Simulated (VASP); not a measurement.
A run of VASP 6.6.1 is set up as follows.

File POSCAR:

```
Cu
1.0
    0.0000000000      1.8632200000      1.8632200000
    1.8632200000      0.0000000000      1.8632200000
    1.8632200000      1.8632200000      0.0000000000
Cu
1
Direct
    0.0000000000      0.0000000000      0.0000000000
```

Contents of INCAR.step1:

```
SYSTEM = Cu
PREC = Accurate ; ENCUT = 660
ISMEAR = -1 ; SIGMA = 0.0539
LREAL = .FALSE. ; LASPH = .TRUE.
NELM = 120 ; NBANDS = 12
GGA = PE ; ALGO = Normal
EDIFF = 1E-5 ; LWAVE = .TRUE.
LCHARG = .FALSE. ; GGA_COMPAT = .FALSE.
```

The input INCAR.step2:

```
SYSTEM = Cu
PREC = Accurate ; ENCUT = 660
EDIFF = 1E-6 ; ISMEAR = -1
SIGMA = 0.0539 ; LREAL = .FALSE.
LASPH = .TRUE. ; NELM = 120
ALGO = Normal ; ISIF = 2
LWAVE = .FALSE. ; LCHARG = .FALSE.
METAGGA = R2SCAN ; LMIXTAU = .TRUE.
NBANDS = 12 ; ISTART = 1
GGA_COMPAT = .FALSE.
```

File KPOINTS:

```
Automatic mesh
0
G
  15 15 15
  0 0 0
```

Potentials or basis: VASP PAW PBE potentials, release 64 (Cu).

The run is started by

```bash
$ cat potpaw_PBE.64/Cu/POTCAR > POTCAR
$ cp INCAR.step1 INCAR
$ mpirun -np 1 vasp_std > vasp.out
$ cp INCAR.step2 INCAR
$ mpirun -np 1 vasp_std > vasp.out
```

(1) Predict the band gap on the k mesh.

(2) What does it give for the pressure?

Answers

(1) zero (an odd number of electrons rules out a gap without spin polarisation).

(2) -14.5 GPa.

Caveat: the cell stands under tension; the PAW data sets were made with another functional, which shifts forces and pressure a little.

Run time: the r2SCAN single point behind this took 58 s of wall time on one MPI rank of Intel Xeon 8481C. The host was shared with other jobs.
